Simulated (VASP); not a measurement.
## PtS2: single point with PBE+D3(BJ)

PtS2, a slab with vacuum:

```
CELL_PARAMETERS angstrom
3.54144 0.00000 0.00000
-1.77072 3.06698 0.00000
0.00000 0.00000 22.46716
ATOMIC_POSITIONS crystal
S 0.66667 0.33333 0.20029
S 0.33333 0.66667 0.31083
S 0.33333 0.66667 0.47730
S 0.00000 0.00000 0.58784
Pt 0.00000 0.00000 0.25556
Pt 0.66667 0.33333 0.53257
```

- Program: VASP 6.6.1
- Task: single point
- Functional: PBE
- Dispersion: D3(BJ)
- Potentials or basis: VASP PAW PBE potentials, release 64 (S, Pt)
- Cutoff: 520 eV
- k mesh: 9 × 9 × 1
- Occupations: gaussian, width 0.05 eV
- Spin: no spin polarisation
- Dipole correction: yes
- Further INCAR settings: ALGO = Normal; EDIFF = 1e-07; NBANDS = 31

The largest force is 0.044 eV/Å. The band gap on the k mesh is 1.52 eV (least direct gap 1.61 eV) and the dispersion energy per atom is -0.308 eV.

Forces in eV/Å, atoms in the order of the input:
```
S    0.000  0.000  0.044
S    0.000  0.000 -0.018
S    0.000  0.000  0.018
S    0.000  0.000 -0.044
Pt   0.000  0.000  0.036
Pt   0.000  0.000 -0.036
```

Levels at points of the mesh, in eV from the valence-band top:
```tsv
k point	band 19	band 20	band 21	band 22	band 23	band 24	band 25	band 26
(0.00, 0.00, 0.00)	-0.45	-0.45	-0.42	-0.42	3.02	3.02	3.07	3.07
```

It took 110 s on 1 thread of Intel(R) Xeon(R) Platinum 8488C (Sapphire Rapids) (shared host), peak memory 0.39 GiB.

Caveat: spin-orbit coupling is left out, which moves the levels of the heavy elements.
